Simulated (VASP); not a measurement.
Write the native input for VASP 6.6.1 that does the following.

```yaml
Task: single point
Functional: PBE
Potentials_or_basis: VASP PAW PBE potentials, release 64 (Mg, Zn, O)
Cutoff: 520 eV
k_mesh: 6 × 6 × 4
Occupations: gaussian, width 0.1 eV
Spin: no spin polarisation
Dipole_correction: no
Further_INCAR_settings: ALGO = Normal; EDIFF = 1e-07; NBANDS = 31
```

The structure of MgZn2O3 lies in POSCAR:

```
MgZn2O3
1.0
    3.7536207900      0.0000000000      0.0000000000
   -1.8768104000      3.2507309600      0.0000000000
    0.0000000000      0.0000000000      6.2600583700
Mg Zn O
1 2 3
Direct
    0.0000000000      0.0000000000      0.0000000000
    0.3333333300      0.6666666700      0.2900098600
    0.3333333300      0.6666666700      0.7099901400
    0.6666666700      0.3333333300      0.0000000000
    0.0000000000      0.0000000000      0.5000000000
    0.3333333300      0.6666666700      0.0000000000
```

These files were run (other wordings do the same):

INCAR

```
ALGO     = Normal         # electronic algorithm
EDIFF    = 1E-7           # SCF threshold, eV
ENCUT    = 520            # plane-wave cutoff, eV
GGA      = PE             # functional
ISIF     = 2              # what is computed and relaxed
ISMEAR   = 0              # smearing method
LASPH    = True           # aspherical terms in the spheres
LCHARG   = False          # write CHGCAR
LREAL    = False          # projectors in reciprocal space
LWAVE    = False          # write WAVECAR
NBANDS   = 31             # bands
NELM     = 100            # most SCF steps
PREC     = Accurate       # precision mode
SIGMA    = 0.1            # smearing width, eV
```

KPOINTS

```
k-points
0
Gamma
  6 6 4
```

Potentials or basis: VASP PAW PBE potentials, release 64 (Mg, Zn, O).

Launch:

```console
$ cat potpaw_PBE.64/Mg/POTCAR potpaw_PBE.64/Zn/POTCAR potpaw_PBE.64/O/POTCAR > POTCAR
$ mpirun -np 1 vasp_std > vasp.out
```

Results of the run:

```
Pressure               : 4.1 GPa
Largest force          : 3.121 eV/Å
Band gap on the k mesh : zero (band 22 reaches 3.09 eV, above the bottom of band 23 at 1.28 eV)
```

Caveat: forces of over 1 eV/Å act on the atoms, so gaps and moduli don't describe the material at rest.

It took 44 s on 1 thread of Intel(R) Xeon(R) Platinum 8488C (Sapphire Rapids) (shared host), peak memory 0.21 GiB.
